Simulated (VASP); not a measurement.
A run of VASP 6.6.1 is set up as follows.

Contents of INCAR:

```
SYSTEM = BaTiO3
  PREC = Accurate
  ENCUT = 1340
  EDIFF = 1E-6
  ISMEAR = 0
  SIGMA = 0.02
  LREAL = .False.
  LASPH = .True.
  NELM = 120
  ALGO = Normal
  ISIF = 2
  LWAVE = .False.
  LCHARG = .False.
  GGA = PE
  NBANDS = 28
  GGA_COMPAT = .False.
```

KPOINTS

```
Automatic mesh
0
Gamma
  8 8 8
  0 0 0
```

POSCAR

```
BaTiO3
1.0
    4.0274131193      0.0000000000      0.0000000000
    0.0000000000      4.0274131193      0.0000000000
    0.0000000000      0.0000000000      4.0274131193
Ba Ti O
1 1 3
Direct
    0.5000000000      0.5000000000      0.5000000000
    0.0000000000      0.0000000000      0.0000000000
    0.5000000000      0.0000000000      0.0000000000
    0.0000000000      0.5000000000      0.0000000000
    0.0000000000      0.0000000000      0.5000000000
```

Potentials or basis: VASP PAW PBE potentials, release 64 (Ba_sv, Ti_sv, O_h).

Command:

```bash
$ cat potpaw_PBE.64/Ba_sv/POTCAR potpaw_PBE.64/Ti_sv/POTCAR potpaw_PBE.64/O_h/POTCAR > POTCAR
$ mpirun -np 1 vasp_std > vasp.out
```

(1) Estimate the pressure.

(2) What does it give for the band gap on the k mesh?

Answers

(1) 0.5 GPa.

(2) 1.71 eV (least direct gap 1.87 eV).

Caveat: spin-orbit coupling is left out, which moves the levels of the heavy elements.

Cost: the PBE single point behind this (5 atoms in its input) took 3.2 min on one MPI rank of AMD EPYC 7R13 (Zen 3). The host was shared with other jobs.
